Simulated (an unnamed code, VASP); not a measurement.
# Two plane-wave programs on InP

```
In P
1.0
     0.00000    2.91367    2.91367
     2.91367    0.00000    2.91367
     2.91367    2.91367    0.00000
In P
1 1
Cartesian
  0.0000 0.0000 0.0000
  4.3705 4.3705 4.3705
```

Alike in both runs: functional LDA; k mesh 14 × 14 × 14; occupations fermi-dirac, width 0.1 eV; no spin polarisation.

The unnamed code relaxed the structure, and its values are those at the end. VASP's run is a single point on that final structure, the one shown.

```csv
,VASP,unnamed code
version,VASP 6.6.1,unnamed code
potentials or method,"VASP PAW LDA potentials, release 64 (In_d, P)","PAW with the unnamed code's default frozen-core files, scalar-relativistic"
plane-wave cutoff (eV),520,420
valence electrons in the cell,18,18
```

|  | VASP | unnamed code | unnamed code less VASP |
| --- | --- | --- | --- |
| pressure (GPa) | 0.0 | 0.0 | -0.02 |

LDA's correlation is that of Perdew and Zunger in VASP and of Perdew and Wang (1992) in the unnamed code.

How long it took:

- unnamed code: 22 s of wall time on 1 thread of an Arm Neoverse V1, started by `dft run input.yaml --threads 1 --pin off --max-ram 2560MiB --backend cpu --events-out ev --progress --plain --runs-dir out`.

Each time is that of a single run on a shared host, so it is rough. The unnamed code's time covers its whole relaxation, of 4 steps. The unnamed code was a development build.
